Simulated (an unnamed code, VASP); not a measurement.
# ZrO2: VASP beside the unnamed code

```
Zr O
1.0
     5.28340    0.00000    0.00000
     0.00000    5.07467    0.00000
     0.00000    0.00000    5.10111
Zr O
4 8
Direct
  0.03027 0.73354 0.74906
  0.53027 0.23354 0.74906
  0.96973 0.23354 0.24906
  0.46973 0.73354 0.24906
  0.18242 0.49887 0.44642
  0.31758 0.96821 0.55169
  0.81758 0.99887 0.55169
  0.68242 0.46821 0.44642
  0.18242 0.96821 0.05169
  0.81758 0.46821 0.94642
  0.68242 0.99887 0.05169
  0.31758 0.49887 0.94642
```

Alike in both runs: task single point; functional PBEsol; k mesh 4 × 4 × 4; occupations gaussian, width 0.1 eV; no spin polarisation.

```csv
,VASP,unnamed code
version,VASP 6.6.1,unnamed code
potentials or method,"VASP PAW PBE potentials, release 64 (Zr_sv, O)","scalar-relativistic, plane waves, PAW"
plane-wave cutoff (eV),600,420
valence electrons in the cell,96,96
```

The unnamed code gave:

```
gap on the k mesh at the Fermi level (eV)                     : 4.24
least direct gap on the mesh (eV)                             : 4.28
pressure (GPa)                                                : 4.6
traceless stress, the component that is largest in VASP (GPa) : 3.71
rms of the force components (eV/Å)                            : 0.305
```

**Question.** Estimate VASP's values.

**Answer.** gap on the k mesh at the Fermi level (eV): 4.22; least direct gap on the mesh (eV): 4.27; pressure (GPa): 5.0; traceless stress, the component that is largest in VASP (GPa): 3.63; rms of the force components (eV/Å): 0.310.

VASP's potentials were made for PBE, not for PBEsol, and the unnamed code warns of the same on its side. Atom by atom the forces differ by 0.014 eV/Å (rms over components). The functional is the same, so the differences come from potentials, cutoffs and numerics.

Run times:

- unnamed code: 2.1 s of wall time on 8 threads of an Intel Xeon Platinum 8488C (Sapphire Rapids), started by `dft run input.yaml --threads 8 --pin off --max-ram 22528MiB --backend cpu --events-out ev --progress --plain --runs-dir out`.

Each run was timed once on a host shared with other jobs, which can slow it. A run may also have computed things that aren't shown. The unnamed code was a development build. These times show the scale of the cost.
